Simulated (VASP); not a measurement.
A run of VASP 6.6.1:

INCAR

```
PREC = Accurate
ENCUT = 600
EDIFF = 1E-6
ISMEAR = 0
SIGMA = 0.1
LREAL = F
LASPH = T
NELM = 120
ALGO = Normal
ISIF = 2
LWAVE = F
LCHARG = F
GGA = CA
NBANDS = 12
GGA_COMPAT = F
```

Contents of KPOINTS:

```
Automatic mesh
0
Gamma
  10 10 10
```

POSCAR

```
Cu
1.0
   -1.3977970091      1.3977970091      1.3977970091
    1.3977970091     -1.3977970091      1.3977970091
    1.3977970091      1.3977970091     -1.3977970091
Cu
1
Direct
    0.0000000000      0.0000000000      0.0000000000
```

Potentials or basis: VASP PAW LDA potentials, release 64 (Cu).

Launch:

```bash
$ cat potpaw_LDA.64/Cu/POTCAR > POTCAR
$ mpirun -np 1 vasp_std > vasp.out
```

Hardware: 1 thread of Intel Xeon 8481C, on a shared host.

Problem. How long does it take, and how much memory?

Solution. It took 7.1 s on 1 thread of Intel Xeon 8481C, with other jobs on the host, peak memory 0.12 GiB. Counts: scf iterations 12, k points 47.
